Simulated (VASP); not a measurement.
# CO2 (I-42d) in VASP: further runs

Aim: see how the results for CO2 move with the level of theory and the settings. Levels: PBE, PBE+D3(BJ), PBEsol. Tasks: relaxation of cell and atoms, single point.

Program: VASP 6.6.1. These are calculated values, not measurements. Logs are shortened: lines on timing, memory, paths and dates and some standing lists are left out, and cuts for length are marked.

### 1 The cell of the first run

It takes space group I-42d (No. 122, tetragonal). The conventional cell has a = 3.949 Å, b = 3.949 Å, c = 6.028 Å, α = 90.00°, β = 90.00°, γ = 90.00°. Within 1.9 Å of O (site symmetry 2) lie 2 C at 1.40 Å. Within 1.9 Å of C (site symmetry -4) lie 4 O at 1.40 Å.

### 2 Relaxation of cell and atoms, PBE

Input file INCAR:

```
PREC = Accurate
ENCUT = 600
EDIFF = 1E-6
ISMEAR = -1
SIGMA = 0.05
LREAL = F
LASPH = T
NELM = 100
ALGO = Normal
ISIF = 3
LWAVE = F
LCHARG = F
GGA = PE
IBRION = 2
NSW = 60
EDIFFG = -0.01
```

Input file KPOINTS:

```
Automatic mesh
0
Gamma
  9 9 9
```

Input file POSCAR:

```
CO2
1.0
   -1.9747270000      1.9747270000      3.0140580000
    1.9747270000     -1.9747270000      3.0140580000
    1.9747270000      1.9747270000     -3.0140580000
O C
4 2
Direct
    0.8750000000      0.9597980000      0.5847980000
    0.3750000000      0.2902020000      0.4152020000
    0.0402020000      0.6250000000      0.9152020000
    0.7097980000      0.1250000000      0.0847980000
    0.0000000000      0.0000000000      0.0000000000
    0.7500000000      0.2500000000      0.5000000000
```

Potentials or basis: VASP PAW PBE potentials, release 64 (O, C).

Command:

```sh
> cat potpaw_PBE.64/O/POTCAR potpaw_PBE.64/C/POTCAR > POTCAR
> mpirun -np 1 vasp_std > vasp.out
```

OUTCAR:

```text
PREC = Accurate
   ENCUT = 600
   EDIFF = 1E-6
   ISMEAR = -1
   LREAL = F
   LASPH = T
   NELM = 100
   ISIF = 3
   GGA = PE
   IBRION = 2
   NSW = 60
   EDIFFG = -0.01

 ion  position               nearest neighbor table
   1  0.875  0.960  0.585-   5 1.40   6 1.40
   2  0.375  0.290  0.415-   5 1.40   6 1.40
   3  0.040  0.625  0.915-   6 1.40   5 1.40
   4  0.710  0.125  0.085-   5 1.40   6 1.40
   5  0.000  0.000  0.000-   1 1.40   2 1.40   4 1.40   3 1.40
   6  0.750  0.250  0.500-   1 1.40   3 1.40   4 1.40   2 1.40

  LATTYP: Found a body centered tetragonal cell.
 ALAT       =     3.9494540000
 C/A-ratio  =     1.5263162959

  Lattice vectors:

 A1 = (  -1.9747270000,   1.9747270000,   3.0140580000)
 A2 = (   1.9747270000,  -1.9747270000,   3.0140580000)
 A3 = (   1.9747270000,   1.9747270000,  -3.0140580000)

Analysis of symmetry for initial positions (statically):
=====================================================================
 Subroutine PRICEL returns:
 Original cell was already a primitive cell.

 Routine SETGRP: Setting up the symmetry group for a
 body centered tetragonal supercell.

 Subroutine GETGRP returns: Found  8 space group operations
 (whereof  4 operations were pure point group operations)
 out of a pool of 16 trial point group operations.

The static configuration has the point symmetry S_4 .
 The point group associated with its full space group is D_2d.

Analysis of symmetry for dynamics (positions and initial velocities):
=====================================================================
 Subroutine PRICEL returns:
 Original cell was already a primitive cell.

 Routine SETGRP: Setting up the symmetry group for a
 body centered tetragonal supercell.

 Subroutine GETGRP returns: Found  8 space group operations
 (whereof  4 operations were pure point group operations)
 out of a pool of 16 trial point group operations.

The dynamic configuration has the point symmetry S_4 .
 The point group associated with its full space group is D_2d.

 Subroutine INISYM returns: Found  8 space group operations
 (whereof  4 operations are pure point group operations),
 and found     1 'primitive' translations

----------------------------------------------------------------------------------------

                                     Primitive cell

  volume of cell :      47.0138

  direct lattice vectors                    reciprocal lattice vectors
    -1.974727000  1.974727000  3.014058000     0.000000000  0.253199556  0.165889309
     1.974727000 -1.974727000  3.014058000     0.253199556  0.000000000  0.165889309
     1.974727000  1.974727000 -3.014058000     0.253199556  0.253199556  0.000000000

  length of vectors
     4.108970562  4.108970562  4.108970562     0.302703284  0.302703284  0.358078246

  position of ions in fractional coordinates (direct lattice)
     0.875000000  0.959798000  0.584798000
     0.375000000  0.290202000  0.415202000
     0.040202000  0.625000000  0.915202000
     0.709798000  0.125000000  0.084798000
     0.000000000  0.000000000  0.000000000
     0.750000000  0.250000000  0.500000000

  ion indices of the primitive-cell ions
   primitive index   ion index
                 1           1
                 2           2
                 3           3
                 4           4
                 5           5
                 6           6

----------------------------------------------------------------------------------------

 KPOINTS: Automatic mesh

Automatic generation of k-mesh.
 Grid dimensions read from file:
 generate k-points for:    9    9    9

 Generating k-lattice:

  Cartesian coordinates                     Fractional coordinates (reciprocal lattice)
     0.000000000  0.028133284  0.018432145     0.111111111 -0.000000000  0.000000000
     0.028133284  0.000000000  0.018432145    -0.000000000  0.111111111  0.000000000
     0.028133284  0.028133284  0.000000000     0.000000000  0.000000000  0.111111111

  Length of vectors
     0.033633698  0.033633698  0.039786472

  Shift w.r.t. Gamma in fractional coordinates (k-lattice)
     0.000000000  0.000000000  0.000000000

 Subroutine IBZKPT returns following result:
 ===========================================

 Found     75 irreducible k-points:

 Following reciprocal coordinates:
            Coordinates               Weight
  0.000000  0.000000  0.000000      1.000000
  0.111111 -0.000000  0.000000      8.000000
  0.222222 -0.000000  0.000000      8.000000
  0.333333 -0.000000  0.000000      8.000000
  0.444444 -0.000000  0.000000      8.000000
  0.111111  0.111111  0.000000      8.000000
[... 16 lines left out ...]
 -0.333333  0.333333  0.000000      4.000000
  0.444444  0.444444  0.000000      8.000000
 [... further k-points ...]
   k-points           NKPTS =     75   k-points in BZ     NKDIM =     75   number of bands    NBANDS=     20
   number of dos      NEDOS =    301   number of ions     NIONS =      6
   total plane-waves  NPLWV =  46656
   dimension x,y,z NGX =    36 NGY =   36 NGZ =   36
   dimension x,y,z NGXF=    72 NGYF=   72 NGZF=   72
   ions per type =               4   2
   NGX,Y,Z   is equivalent  to a cutoff of  14.57, 14.57, 14.57 a.u.
   NGXF,Y,Z  is equivalent  to a cutoff of  29.13, 29.13, 29.13 a.u.
 SYSTEM =  unknown system
   PREC   = accura    normal or accurate (medium, high low for compatibility)
   ISTART =      0    job   : 0-new  1-cont  2-samecut
   ICHARG =      2    charge: 1-file 2-atom 10-const
   ISPIN  =      1    spin polarized calculation?
   LNONCOLLINEAR =      F non collinear calculations
   LSORBIT =      F    spin-orbit coupling
   LASPH  =      T    aspherical Exc in radial PAW
   ENCUT  =  600.0 eV  44.10 Ry    6.64 a.u.   8.21  8.21  8.21*2*pi/ulx,y,z
   NELM   =    100;   NELMIN=  2; NELMDL= -5     # of ELM steps
   EDIFF  = 0.1E-05   stopping-criterion for ELM
   LREAL  =      F    real-space projection
   EDIFFG = -.1E-01   stopping-criterion for IOM
   NSW    =     60    number of steps for IOM
   IBRION =      2    ionic relax: 0-MD 1-quasi-New 2-CG
   NFREE  =      1    steps in history (QN), initial steepest desc. (CG)
   ISIF   =      3    stress and relaxation
   ISYM   =      2    0-nonsym 1-usesym 2-fastsym
   POTIM  = 0.5000    time-step for ionic-motion
   TEBEG  =    0.0;   TEEND  =   0.0 temperature during run
   PSTRESS=    0.0 pullay stress
   NELECT =      32.0000    total number of electrons
   NUPDOWN=      -1.0000    fix difference up-down
   EMIN   =  10.00;   EMAX   =-10.00  energy-range for DOS
   EFERMI =   0.00;   METHOD = LEGACY
   ISMEAR =    -1;   SIGMA  =   0.05  broadening in eV -4-tet -1-fermi 0-gaus
   EFERMI_NEDOS =   21; number of points for ismear=-14 and -15
   IALGO  =     38    algorithm
   IMIX   =      4    mixing-type and parameters
     AMIX     =   0.40;   BMIX     =  1.00
     AMIX_MAG =   1.60;   BMIX_MAG =  1.00
  volume/ion in A,a.u.               =       7.84        52.88
  Fermi-wavevector in a.u.,A,eV,Ry     =   1.440068  2.721333 28.215694  2.073795
  Thomas-Fermi vector in A             =   2.558853
   LORBIT       =      0    0 simple, 1 ext, 2 COOP (PROOUT), +10 PAW based schemes
   GGA     = PE    functional components
   LHFCALC =     F    Hartree Fock is set to
   AEXX    =    0.0000 exact exchange contribution
   IVDW    =     0    specifies the selected vdW correction
   LEPSILON=     F    determine dielectric tensor
   LRPA    =     F    only Hartree local field effects (RPA)
 conjugate gradient relaxation of ions
 non-spin polarized calculation
  energy-cutoff  :      600.00
  volume of cell :       47.01
 maximum number of plane-waves:      1584
 NGX is ok and might be reduce to    36

--------------------------------------- Ionic step        1  -------------------------------------------

 number of electron      31.9999994 magnetization

 Free energy of the ion-electron system (eV)
  ---------------------------------------------------
  ext. energy  EPLUGINS =         0.00000000
  ---------------------------------------------------
  free energy    TOTEN  =       -43.44868014 eV

  energy without entropy =      -43.44868014  energy(sigma->0) =      -43.44868014

------------------------ aborting loop because EDIFF is reached ----------------------------------------

  FORCE on cell =-STRESS in cart. coord.  units (eV):
  Direction    XX          YY          ZZ          XY          YZ          ZX
  --------------------------------------------------------------------------------------
  -------------------------------------------------------------------------------------
  Total        0.2832879      0.2832879     -0.2224589      0.0000000      0.0000000      0.0000000
  in kB        9.6541242      9.6541242     -7.5811431      0.0000000      0.0000000      0.0000000
  external PRESSURE =       3.9090351 kB  Pullay stress =       0.0000000 kB

 VOLUME and BASIS-vectors are now :
 -----------------------------------------------------------------------------
  energy-cutoff  :      600.00
  volume of cell :       47.01
      direct lattice vectors                 reciprocal lattice vectors
    -1.974727000  1.974727000  3.014058000     0.000000000  0.253199556  0.165889309
     1.974727000 -1.974727000  3.014058000     0.253199556  0.000000000  0.165889309
     1.974727000  1.974727000 -3.014058000     0.253199556  0.253199556  0.000000000
[... 201 lines left out ...]
 POSITION                                       TOTAL-FORCE (eV/Angst)
 -----------------------------------------------------------------------------------
      1.32541      0.99043      3.74398         0.013334     -0.000000      0.000000
      0.65546      0.99043      0.74880        -0.013334      0.000000     -0.000000
      2.97130      0.65546     -0.74880        -0.000000     -0.013334     -0.000000
     -0.99043      1.32541      2.24639        -0.000000      0.013334      0.000000
     -0.00000      0.00000      0.00000        -0.000000      0.000000     -0.000000
      0.00000      1.98086      1.49759        -0.000000      0.000000      0.000000
 -----------------------------------------------------------------------------------
    total drift:                                0.000001      0.000001      0.000001

  FREE ENERGIE OF THE ION-ELECTRON SYSTEM (eV)
  ---------------------------------------------------
  free  energy   TOTEN  =       -43.4504321980 eV

  energy  without entropy=      -43.4504321979  energy(sigma->0) =      -43.45043220

--------------------------------------- Ionic step        7  -------------------------------------------

 number of electron      31.9999995 magnetization

 Free energy of the ion-electron system (eV)
  ---------------------------------------------------
  ext. energy  EPLUGINS =         0.00000000
  ---------------------------------------------------
  free energy    TOTEN  =       -43.45052625 eV

  energy without entropy =      -43.45052625  energy(sigma->0) =      -43.45052625

 E-fermi :   3.2468     XC(G=0): -11.0558

 val. band max:        2.0942488943   @ k =  -0.4444   0.4444   0.4444
 cond. band min:       9.7300664166   @ k =   0.0000   0.0000   0.0000
 fundamental gap:      7.6358175223
 Fermi energy:         3.2468112990

 k-point     1 :       0.0000    0.0000    0.0000
  band No.  band energies     occupation
      1     -21.8228      2.00000
      2     -16.7943      2.00000
      3     -16.7943      2.00000
      4     -16.1171      2.00000
      5     -12.4142      2.00000
      6      -7.4773      2.00000
[... 12 lines left out ...]
     19      11.2821      0.00000
     20      11.2821      0.00000
[... 507 lines left out ...]
 k-point    24 :       0.4444    0.4444    0.0000
  band No.  band energies     occupation
      1     -19.9130      2.00000
      2     -19.7880      2.00000
      3     -16.8735      2.00000
      4     -16.8254      2.00000
      5      -9.4259      2.00000
      6      -9.2218      2.00000
[... 12 lines left out ...]
     19      11.7981      0.00000
     20      11.9368      0.00000

 [... further k-points ...]

------------------------ aborting loop because EDIFF is reached ----------------------------------------

  FORCE on cell =-STRESS in cart. coord.  units (eV):
  Direction    XX          YY          ZZ          XY          YZ          ZX
  --------------------------------------------------------------------------------------
  -------------------------------------------------------------------------------------
  Total        0.0034801      0.0034801     -0.0054991      0.0000000      0.0000000      0.0000000
  in kB        0.1184264      0.1184264     -0.1871322      0.0000000      0.0000000      0.0000000
  external PRESSURE =       0.0165736 kB  Pullay stress =       0.0000000 kB

 VOLUME and BASIS-vectors are now :
 -----------------------------------------------------------------------------
  energy-cutoff  :      600.00
  volume of cell :       47.08
      direct lattice vectors                 reciprocal lattice vectors
    -1.982811405  1.982811405  2.993876235     0.000000000  0.252167200  0.167007572
     1.982811405 -1.982811405  2.993876235     0.252167200  0.000000000  0.167007572
     1.982811405  1.982811405 -2.993876235     0.252167200  0.252167200  0.000000000

 POSITION                                       TOTAL-FORCE (eV/Angst)
 -----------------------------------------------------------------------------------
      1.32848      0.99141      3.74235         0.001281      0.000000      0.000000
      0.65434      0.99141      0.74847        -0.001281      0.000000      0.000000
      2.97422      0.65434     -0.74847        -0.000000     -0.001281      0.000000
     -0.99141      1.32848      2.24541        -0.000000      0.001281      0.000000
      0.00000      0.00000      0.00000        -0.000000      0.000000     -0.000000
     -0.00000      1.98281      1.49694        -0.000000      0.000000      0.000000
 -----------------------------------------------------------------------------------
    total drift:                                0.000001      0.000001      0.000001

  FREE ENERGIE OF THE ION-ELECTRON SYSTEM (eV)
  ---------------------------------------------------
  free  energy   TOTEN  =       -43.4505262478 eV

  energy  without entropy=      -43.4505262478  energy(sigma->0) =      -43.45052625

 reached required accuracy - stopping structural energy minimisation
```

Wall time 2.7 min (1 thread of AMD EPYC 9R45 (Zen 5), shared host); peak memory 0.21 GiB.

What came out:

```yaml
Free_energy: -43.4505 eV
Relaxed_volume: 7.85 Å³/atom
Relaxed_cell: a = 4.102 Å, b = 4.102 Å, c = 4.102 Å, α = 122.19°, β = 122.19°, γ = 86.25°
Space_group_after_relaxing_to_0.1_Å: I-42d (No. 122)
Energy_gained_by_relaxing: 0.3 meV/atom
Ionic_steps: 7
Pressure_after_relaxing: 0.0 GPa
Band_gap_on_the_k_mesh: 7.64 eV (least direct gap 8.06 eV)
```

Step by step:
| step | energy change (eV) | largest force (eV/Å) | pressure (GPa) | volume (Å³) |
| --- | --- | --- | --- | --- |
| 1 | 0.0000 | 0.0575 | 0.39 | 47.01 |
| 2 | -0.0007 | 0.0646 | -0.91 | 47.14 |
| 3 | -0.0008 | 0.0310 | -0.54 | 47.11 |
| 4 | -0.0016 | 0.0231 | -0.03 | 47.00 |
| 5 | -0.0016 | 0.0206 | 0.16 | 46.97 |
| 6 | -0.0018 | 0.0133 | 0.09 | 47.01 |
| 7 | -0.0018 | 0.0013 | 0.00 | 47.08 |

Final structure:
```
O C
1.0
    -1.98281    1.98281    2.99388
     1.98281   -1.98281    2.99388
     1.98281    1.98281   -2.99388
O C
4 2
Direct
  0.87500 0.96000 0.58500
  0.37500 0.29000 0.41500
  0.04000 0.62500 0.91500
  0.71000 0.12500 0.08500
  0.00000 0.00000 0.00000
  0.75000 0.25000 0.50000
```

A k mesh can miss the band edges.

### 3 Single point, PBE+D3(BJ)

This run uses another cell than the first one, of 7.71 Å³/atom.

Input file INCAR:

```
PREC = Accurate
ENCUT = 1340
EDIFF = 1E-6
ISMEAR = -1
SIGMA = 0.05
LREAL = False
LASPH = True
NELM = 120
ALGO = Normal
ISIF = 2
LWAVE = False
LCHARG = True
GGA = PE
IVDW = 12
LELF = True
LVHAR = True
NBANDS = 25
GGA_COMPAT = False
```

KPOINTS is that of step 2.

Input file POSCAR:

```
CO2
1.0
   -1.9680779123      1.9680779123      2.9867618252
    1.9680779123     -1.9680779123      2.9867618252
    1.9680779123      1.9680779123     -2.9867618252
O C
4 2
Direct
    0.8750000000      0.9578661391      0.5828661391
    0.3750000000      0.2921338609      0.4171338609
    0.0421338609      0.6250000000      0.9171338609
    0.7078661391      0.1250000000      0.0828661391
    0.0000000000      0.0000000000      0.0000000000
    0.7500000000      0.2500000000      0.5000000000
```

Potentials or basis: VASP PAW PBE potentials, release 64 (O_h, C_h).

Command:

```sh
> cat potpaw_PBE.64/O_h/POTCAR potpaw_PBE.64/C_h/POTCAR > POTCAR
> mpirun -np 1 vasp_std > vasp.out
```

It took 5.5 min on 1 thread of Intel Xeon Platinum 8259CL at 2.50GHz (Skylake/Cascade Lake), shared host; peak memory 0.52 GiB.

It converged, with:

```
Free energy                : -44.3084 eV
Pressure                   : -0.4 GPa
Largest force              : 0.003 eV/Å
Band gap on the k mesh     : 7.73 eV (least direct gap 8.13 eV)
Dispersion energy per atom : -0.102 eV
```

Forces on the atoms (eV/Å):
```
O   -0.003  0.000  0.000
O    0.003  0.000  0.000
O    0.000  0.003  0.000
O    0.000 -0.003  0.000
C    0.000  0.000  0.000
C    0.000  0.000  0.000
```

Stress tensor (GPa, compression positive):
```
-0.33  0.00  0.00
 0.00 -0.33  0.00
 0.00  0.00 -0.41
```

Levels at points of the mesh, in eV from the valence-band top:
```tsv
k point	band 12	band 13	band 14	band 15	band 16	band 17	band 18	band 19	band 20	band 21
(0.00, 0.00, 0.00)	-1.23	-1.23	-0.84	-0.84	-0.40	7.73	9.30	9.38	9.38	12.32
```

A k mesh can miss the band edges.

(Continued in part 2 of 2.)
